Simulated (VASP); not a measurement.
Write the native input for VASP 6.6.1 that does the following.

* Task: single point
* Functional: HSE06
* Potentials or basis: VASP PAW PBE potentials, release 64 (Al, As)
* Cutoff: 400 eV
* k mesh: 4 × 4 × 4
* Occupations: gaussian, width 0.01 eV
* Spin: no spin polarisation
* Dipole correction: no
* Grid for exact exchange (PRECFOCK): Normal
* Further INCAR settings: ALGO = Normal; EDIFF = 1e-06; NBANDS = 11
* Share of exact exchange: 0.25
* Screening parameter: 0.2079 1/Å

AlAs:

```xyz
2
Lattice="0.0000 2.8389 2.8389 2.8389 0.0000 2.8389 2.8389 2.8389 0.0000" Properties=species:S:1:pos:R:3 pbc="T T T"
Al    0.0000    0.0000    0.0000
As    1.4195    1.4195    1.4195
```

One way to write it, as run:

POSCAR

```
AlAs
1.0
    0.0000000000      2.8389246373      2.8389246373
    2.8389246373      0.0000000000      2.8389246373
    2.8389246373      2.8389246373      0.0000000000
Al As
1 1
Direct
    0.0000000000      0.0000000000      0.0000000000
    0.2500000000      0.2500000000      0.2500000000
```

INCAR.step1

```
SYSTEM = AlAs
  PREC = Accurate
  ENCUT = 400
  EDIFF = 1E-5
  ISMEAR = 0
  SIGMA = 0.01
  LREAL = .False.
  LASPH = .True.
  NELM = 120
  ALGO = Normal
  ISIF = 2
  LWAVE = .True.
  LCHARG = .False.
  NBANDS = 11
  GGA = PE
  GGA_COMPAT = .False.
```

INCAR.step2

```
SYSTEM = AlAs
  PREC = Accurate
  ENCUT = 400
  EDIFF = 1E-6
  ISMEAR = 0
  SIGMA = 0.01
  LREAL = .False.
  LASPH = .True.
  NELM = 120
  ALGO = Normal
  ISIF = 2
  LWAVE = .False.
  LCHARG = .False.
  GGA = PE
  LHFCALC = .True.
  HFSCREEN = 0.2079
  PRECFOCK = Normal
  NBANDS = 11
  ISTART = 1
  GGA_COMPAT = .False.
```

KPOINTS

```
Automatic mesh
0
Gamma
  4 4 4
  0 0 0
```

Potentials or basis: VASP PAW PBE potentials, release 64 (Al, As).

Launch:

```sh
$ cat potpaw_PBE.64/Al/POTCAR potpaw_PBE.64/As/POTCAR > POTCAR
$ cp INCAR.step1 INCAR
$ mpirun -np 1 vasp_std > vasp.out
$ cp INCAR.step2 INCAR
$ mpirun -np 1 vasp_std > vasp.out
```

It gave:

The pressure is 0.2 GPa. The band gap on the k mesh is 2.11 eV (least direct gap 2.89 eV).

Caveat: the k points lie up to 0.48 Å⁻¹ apart; the PAW data sets were made with another functional, which shifts forces and pressure a little.

It took 92 s on 1 thread of Intel(R) Xeon(R) 6975P-C (Granite Rapids) (shared host), peak memory 0.26 GiB.
